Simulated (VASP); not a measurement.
# Ge2Sb2Te5 (C2/m) in VASP: single point with PBE

Aim: the single point of Ge2Sb2Te5 with PBE.

Program: VASP 6.6.1. These are calculated values, not measurements. Logs are shortened: lines on timing, memory, paths and dates and some standing lists are left out, and cuts for length are marked.

### Step 1. The cell of the first run

The typed cell holds 9 atoms: a = 4.214 Å, b = 4.214 Å, c = 17.368 Å, α = 96.95°, β = 83.05°, γ = 120.00°.

### Step 2. Single point, PBE

Contents of INCAR:

```
SYSTEM = Ge2Sb2Te5
ALGO = Normal ; EDIFF = 1E-7
ENCUT = 520 ; GGA = PE
ISIF = 2 ; ISMEAR = 0
LASPH = .True. ; LCHARG = .False.
LREAL = .False. ; LWAVE = .False.
NBANDS = 44 ; NELM = 100
PREC = Accurate ; SIGMA = 0.03
```

Contents of KPOINTS:

```
k-points
0
Gamma
  10 10 2
  0 0 0
```

Contents of POSCAR:

```
Ge2Sb2Te5
1.0
    4.2143955254     -0.0000544037     -0.0008268714
   -2.1072448777      3.6497463847      0.0008268714
    2.1038378868     -1.2146513703     17.1974765742
Te Ge Sb
5 2 2
Direct
    0.0000000000      0.0000000000      0.0000000000
    0.6013554538      0.3986445462      0.1964504075
    0.1956692692      0.8043307308      0.4140277406
    0.8043307308      0.1956692692      0.5859722594
    0.3986445462      0.6013554538      0.8035495925
    0.3002770766      0.6997229234      0.0993320218
    0.6997229234      0.3002770766      0.9006679782
    0.8958405686      0.1041594314      0.3132250375
    0.1041594314      0.8958405686      0.6867749625
```

Potentials or basis: VASP PAW PBE potentials, release 64 (Te, Ge_d, Sb).

Started as:

```bash
> cat potpaw_PBE.64/Te/POTCAR potpaw_PBE.64/Ge_d/POTCAR potpaw_PBE.64/Sb/POTCAR > POTCAR
> mpirun -np 1 vasp_std > vasp.out
```

OUTCAR:

```text
SYSTEM = Ge2Sb2Te5
   EDIFF = 1E-7
   ENCUT = 520
   GGA = PE
   ISIF = 2
   ISMEAR = 0
   LASPH = .True.
   LREAL = .False.
   NELM = 100
   PREC = Accurate

 ion  position               nearest neighbor table
   1  0.000  0.000  0.000-   6 2.97   7 2.97   6 2.97   7 2.97   7 2.97   6 2.97
   2  0.601  0.399  0.196-   6 2.95   6 2.95   6 2.95   8 3.15   8 3.16   8 3.16
   3  0.196  0.804  0.414-   8 2.99   8 2.99   8 2.99
   4  0.804  0.196  0.586-   9 2.99   9 2.99   9 2.99
   5  0.399  0.601  0.804-   7 2.95   7 2.95   7 2.95   9 3.15   9 3.16   9 3.16
   6  0.300  0.700  0.099-   2 2.95   2 2.95   2 2.95   1 2.97   1 2.97   1 2.97
   7  0.700  0.300  0.901-   5 2.95   5 2.95   5 2.95   1 2.97   1 2.97   1 2.97
   8  0.896  0.104  0.313-   3 2.99   3 2.99   3 2.99   2 3.15   2 3.16   2 3.16
   9  0.104  0.896  0.687-   4 2.99   4 2.99   4 2.99   5 3.15   5 3.16   5 3.16

  LATTYP: Found a base centered monoclinic cell.
 ALAT       =     7.2996017642
 B/A-ratio  =     0.5773330425
 C/A-ratio  =     2.3793366241
 COS(beta)  =    -0.1396463178

  Lattice vectors:

 A1 = (  -2.1072448777,   3.6497463847,   0.0008268714)
 A2 = (  -4.2143955254,   0.0000544037,   0.0008268714)
 A3 = (   2.1038378868,  -1.2146513703,  17.1974765742)

Analysis of symmetry for initial positions (statically):
=====================================================================
 Subroutine PRICEL returns:
 Original cell was already a primitive cell.

 Routine SETGRP: Setting up the symmetry group for a
 base centered monoclinic supercell.

 Subroutine GETGRP returns: Found  4 space group operations
 (whereof  4 operations were pure point group operations)
 out of a pool of  4 trial point group operations.

The static configuration has the point symmetry C_2h.

Analysis of symmetry for dynamics (positions and initial velocities):
=====================================================================
 Subroutine PRICEL returns:
 Original cell was already a primitive cell.

 Routine SETGRP: Setting up the symmetry group for a
 base centered monoclinic supercell.

 Subroutine GETGRP returns: Found  4 space group operations
 (whereof  4 operations were pure point group operations)
 out of a pool of  4 trial point group operations.

The dynamic configuration has the point symmetry C_2h.

[... 115 lines left out ...]
   NSW    =      0    number of steps for IOM
   IBRION =     -1    ionic relax: 0-MD 1-quasi-New 2-CG
   NFREE  =      0    steps in history (QN), initial steepest desc. (CG)
   ISIF   =      2    stress and relaxation
   ISYM   =      2    0-nonsym 1-usesym 2-fastsym
   POTIM  = 0.5000    time-step for ionic-motion
   TEBEG  =    0.0;   TEEND  =   0.0 temperature during run
   PSTRESS=    0.0 pullay stress
   NELECT =      68.0000    total number of electrons
   NUPDOWN=      -1.0000    fix difference up-down
   EMIN   =  10.00;   EMAX   =-10.00  energy-range for DOS
   EFERMI =   0.00;   METHOD = LEGACY
   ISMEAR =     0;   SIGMA  =   0.03  broadening in eV -4-tet -1-fermi 0-gaus
   EFERMI_NEDOS =   21; number of points for ismear=-14 and -15
   IALGO  =     38    algorithm
   IMIX   =      4    mixing-type and parameters
     AMIX     =   0.40;   BMIX     =  1.00
     AMIX_MAG =   1.60;   BMIX_MAG =  1.00
  volume/ion in A,a.u.               =      29.39       198.35
  Fermi-wavevector in a.u.,A,eV,Ry     =   1.040926  1.967066 14.742290  1.083528
  Thomas-Fermi vector in A             =   2.175524
   LORBIT       =      0    0 simple, 1 ext, 2 COOP (PROOUT), +10 PAW based schemes
   GGA     = PE    functional components
   LHFCALC =     F    Hartree Fock is set to
   AEXX    =    0.0000 exact exchange contribution
   IVDW    =     0    specifies the selected vdW correction
   LEPSILON=     F    determine dielectric tensor
   LRPA    =     F    only Hartree local field effects (RPA)
 non-spin polarized calculation
 Gauss-broadening in eV      SIGMA  =   0.03
  energy-cutoff  :      520.00
  volume of cell :      264.53
 maximum number of plane-waves:      7160
   NGX = 15   NGY = 15   NGZ = 65

 number of electron      68.0000004 magnetization

 Free energy of the ion-electron system (eV)
  ---------------------------------------------------
  ext. energy  EPLUGINS =         0.00000000
  ---------------------------------------------------
  free energy    TOTEN  =       -33.86800998 eV

  energy without entropy =      -33.86800998  energy(sigma->0) =      -33.86800998

 E-fermi :   6.8021     XC(G=0):  -9.5512

 val. band max:        6.6905628714   @ k =   0.0000   0.0000   0.0000
 cond. band min:       6.9176927485   @ k =   0.5000   0.5000   0.0000
 fundamental gap:      0.2271298771
 Fermi energy:         6.8020545882

 k-point     1 :       0.0000    0.0000    0.0000
  band No.  band energies     occupation
      1     -18.3379      2.00000
      2     -18.3379      2.00000
      3     -18.3371      2.00000
      4     -18.3370      2.00000
      5     -18.3318      2.00000
      6     -18.3316      2.00000
[... 1117 lines left out ...]
     43      10.5429      0.00000
     44      11.5047      0.00000

 [... further k-points ...]

------------------------ aborting loop because EDIFF is reached ----------------------------------------

  FORCE on cell =-STRESS in cart. coord.  units (eV):
  Direction    XX          YY          ZZ          XY          YZ          ZX
  --------------------------------------------------------------------------------------
  -------------------------------------------------------------------------------------
  Total        3.9177832      3.9179380      3.9032861      0.0001341      0.0004571     -0.0007917
  in kB       23.7289003     23.7298381     23.6410954      0.0008121      0.0027686     -0.0047950
  external PRESSURE =      23.6999446 kB  Pullay stress =       0.0000000 kB

 VOLUME and BASIS-vectors are now :
 -----------------------------------------------------------------------------
  energy-cutoff  :      520.00
  volume of cell :      264.53
      direct lattice vectors                 reciprocal lattice vectors
     4.214395525 -0.000054404 -0.000826871     0.237279925  0.137002097 -0.019351020
    -2.107244878  3.649746385  0.000826871     0.000007334  0.273991491  0.019351020
     2.103837887 -1.214651370 17.197476574     0.000011408 -0.000006587  0.058146205

 POSITION                                       TOTAL-FORCE (eV/Angst)
 -----------------------------------------------------------------------------------
      0.00000      0.00000      0.00000        -0.000000      0.000000     -0.000000
      2.10761      1.21630      3.37828         0.000141     -0.000082      0.011528
      0.00075      2.43269      7.12074         0.000345     -0.000199      0.027885
      4.21024      0.00235     10.07674        -0.000345      0.000199     -0.027885
      2.10338      1.21874     13.81919        -0.000141      0.000082     -0.011528
     -0.00002      2.43314      1.70859        -0.000270      0.000156     -0.002742
      4.21101      0.00190     15.48889         0.000270     -0.000156      0.002742
      4.21491     -0.00035      5.38603        -0.000287      0.000166      0.001322
     -0.00392      2.43539     11.81145         0.000287     -0.000166     -0.001322
 -----------------------------------------------------------------------------------
    total drift:                                0.000000      0.000000      0.000000

  FREE ENERGIE OF THE ION-ELECTRON SYSTEM (eV)
  ---------------------------------------------------
  free  energy   TOTEN  =       -33.8680099774 eV

  energy  without entropy=      -33.8680099772  energy(sigma->0) =      -33.86800998
```

Run time: 21 min. Hardware: 1 thread of Intel Xeon (Emerald Rapids), shared host; peak memory 0.81 GiB.

Results:

```
Free energy            : -33.8680 eV
Pressure               : 2.4 GPa
Largest force          : 0.028 eV/Å
Band gap on the k mesh : 0.23 eV (least direct gap 0.28 eV)
```

Forces on the atoms (eV/Å):
```
Te   0.000  0.000  0.000
Te   0.000  0.000  0.012
Te   0.000  0.000  0.028
Te   0.000  0.000 -0.028
Te   0.000  0.000 -0.012
Ge   0.000  0.000 -0.003
Ge   0.000  0.000  0.003
Sb   0.000  0.000  0.001
Sb   0.000  0.000 -0.001
```

Caveat: spin-orbit coupling is left out, which moves the levels of the heavy elements; this functional lacks dispersion, which binds layers or chains, so the pressure and a relaxed spacing across them are unreliable.
